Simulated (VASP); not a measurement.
Ga2SiS: relaxation of cell and atoms with PBE

Crystal: Ga2SiS.

```
CELL_PARAMETERS angstrom
3.69553 0.00000 0.00000
0.00000 4.33630 0.00000
0.00000 0.00000 4.96201
ATOMIC_POSITIONS crystal
Ga 0.00000 0.71862 0.00000
Ga 0.00000 0.28138 0.00000
Si 0.50000 0.50000 0.50000
S 0.00000 0.50000 0.50000
```

The cell was generated, and may not be a known phase.

```json
{"Program": "VASP 6.6.1", "Task": "relaxation of cell and atoms", "Functional": "PBE", "Potentials or basis": "VASP PAW PBE potentials, release 64 (Ga_d, Si, S)", "Cutoff": "500 eV", "k mesh": "4 × 3 × 3", "Occupations": "gaussian, width 0.15 eV", "Spin": "no spin polarisation", "Dipole correction": "no", "Further INCAR settings": "ALGO = Normal; EDIFF = 1e-07; IBRION = 2; EDIFFG = -0.08; NSW = 36; ISIF = 3"}
```

| Property | Result |
| --- | --- |
| Relaxed volume | 31.71 Å³/atom |
| Relaxed cell | a = 4.450 Å, b = 5.339 Å, c = 5.339 Å, α = 90.00°, β = 90.00°, γ = 90.00° |
| Space group after relaxing (to 0.1 Å) | Pmmm (No. 47) |
| Energy gained by relaxing | 1325.0 meV/atom |
| Ionic steps | 13 |
| Pressure after relaxing | 0.0 GPa |
| Largest force after relaxing | 0.040 eV/Å |
| Band gap on the k mesh | zero (bands 18 and 19 overlap by 1.99 eV) |

Forces in eV/Å, atoms in the order of the input:
```
Ga   0.000  0.040  0.000
Ga   0.000 -0.040  0.000
Si   0.000  0.000  0.000
S    0.000  0.000  0.000
```

Stress tensor (GPa, compression positive):
```
 0.04  0.00  0.00
 0.00 -0.10  0.00
 0.00  0.00  0.06
```

The path:
| step | energy change (eV) | largest force (eV/Å) | pressure (GPa) | volume (Å³) |
| --- | --- | --- | --- | --- |
| 1 | 0.0000 | 11.1674 | 39.24 | 79.52 |
| 2 | 1.7512 | 21.7374 | 8.62 | 146.16 |
| 3 | -3.8682 | 6.4403 | 8.30 | 102.54 |
| 4 | -3.9085 | 6.1384 | 8.97 | 101.25 |
| 5 | -4.9243 | 0.1840 | -2.21 | 134.46 |
| 6 | -5.0744 | 1.1735 | -0.85 | 121.60 |
| 7 | -5.2316 | 0.5809 | 0.88 | 118.22 |
| 8 | -5.2362 | 0.4679 | 1.29 | 117.56 |
| 9 | -5.2732 | 0.1448 | 0.77 | 120.49 |
| 10 | -5.2865 | 0.2340 | 0.29 | 124.05 |
| 11 | -5.2983 | 0.1441 | 0.00 | 126.78 |
| 12 | -5.2987 | 0.1275 | -0.06 | 127.34 |
| 13 | -5.2999 | 0.0395 | 0.00 | 126.85 |

Final structure:
```
Ga Si S
1.0
     4.45003    0.00000    0.00000
     0.00000    5.33939    0.00000
     0.00000    0.00000    5.33857
Ga Si S
2 1 1
Direct
  0.00000 0.73846 0.00000
  0.00000 0.26154 0.00000
  0.50000 0.50000 0.50000
  0.00000 0.50000 0.50000
```

Levels at points of the mesh, in eV from the Fermi level:
| k point | band 15 | band 16 | band 17 | band 18 | band 19 | band 20 | band 21 | band 22 |
| --- | --- | --- | --- | --- | --- | --- | --- | --- |
| (0.00, 0.00, 0.00) | -4.60 | -4.33 | -1.18 | -0.73 | 1.91 | 2.15 | 2.36 | 3.39 |
| (0.50, 0.00, 0.00) | -3.76 | -0.83 | -0.77 | -0.35 | -0.32 | -0.31 | 1.67 | 3.40 |

Run time: 6.3 min on 1 thread of Intel Xeon 8259CL, on a shared host, peak memory 0.19 GiB.

Caveat: the k points lie up to 0.39 Å⁻¹ apart in the final cell, too coarse for converged energies and pressures of a metal; the volume moved by over 15 % at a fixed basis, so the end points are rough; the relaxation stopped at a loose force limit of 0.08 eV/Å, so its end isn't a converged minimum.
